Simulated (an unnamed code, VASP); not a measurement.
One calculation of NaCl, two programs

Contents of POSCAR:

```
NaCl
1.0
    3.5482767325      0.0000000000      0.0000000000
    0.0000000000      3.5482767325      0.0000000000
    0.0000000000      0.0000000000      3.5482767325
Cl Na
1 1
Direct
    0.5000000000      0.5000000000      0.5000000000
    0.0000000000      0.0000000000      0.0000000000
```

INCAR.step1

```
PREC = Accurate
ENCUT = 520
EDIFF = 1E-5
ISMEAR = -1
SIGMA = 0.05
LREAL = False
LASPH = True
NELM = 100
ALGO = Normal
ISIF = 2
LWAVE = True
LCHARG = False
NBANDS = 14
GGA = PE
```

INCAR.step2

```
PREC = Accurate
ENCUT = 520
EDIFF = 1E-7
ISMEAR = -1
SIGMA = 0.05
LREAL = False
LASPH = True
NELM = 100
ALGO = Normal
ISIF = 2
LWAVE = False
LCHARG = False
GGA = PE
LHFCALC = True
AEXX = 0.25
PRECFOCK = Normal
NBANDS = 14
ISTART = 1
```

Contents of KPOINTS:

```
regular mesh
0
Gamma
  4 4 4
```

input

```
crystal:
  lattice:
    - [3.5482767325, 0.0, 0.0]
    - [0.0, 3.5482767325, 0.0]
    - [0.0, 0.0, 3.5482767325]
  atoms:
    - { symbol: Cl, position: [0.5, 0.5, 0.5] }
    - { symbol: Na, position: [0.0, 0.0, 0.0] }
hamiltonian:
  xc: pbe0
  pseudopotentials: { kind: paw }
kpoints:
  mp_grid: { grid: [4, 4, 4] }
scf:
  occupations: { method: fermi_dirac, width: 0.05 }
output:
  forces: true
  stress: true
  eigenvalues: true
  write_density: true
  write_potential: true
  elf: true
  volumetric_format: npy
```

Alike in both runs: task single point; functional PBE0; k mesh 4 × 4 × 4; occupations fermi-dirac, width 0.05 eV; no spin polarisation.

```csv
,VASP,unnamed code
version,VASP 6.6.1,unnamed code
potentials or method,"VASP PAW PBE potentials, release 64 (Cl, Na_pv)",unnamed-code PAW
plane-wave cutoff (eV),520,420
valence electrons in the cell,14,16
```

The unnamed code gave:

* gap on the k mesh at the Fermi level (eV): 5.88
* least direct gap on the mesh (eV): 6.38
* pressure (GPa): -1.3

**Question.** Estimate VASP's values.

**Answer.** gap on the k mesh at the Fermi level (eV): 5.89; least direct gap on the mesh (eV): 6.39; pressure (GPa): -1.4.

VASP's potentials hold 14 valence electrons a cell and the unnamed code's 16, so a difference there can come from the potentials and not from the codes.

The k mesh is coarse, so the values compare programs but aren't converged.

Run times:

|  | VASP | unnamed code |
| --- | --- | --- |
| wall time | not given | 4 s |
| run on | 1 core | 2 threads |
| processor | Intel Xeon 8259CL | AMD EPYC 7R13 (Zen 3) |
| GPUs | none | 1 NVIDIA H100 GPU |
| launch command | `mpirun -np 1 vasp_std > vasp.out` | not recorded |

Each time is that of a single run on a host shared with other jobs, which can slow it. A run may also have computed things that aren't shown. The unnamed code was a development build.
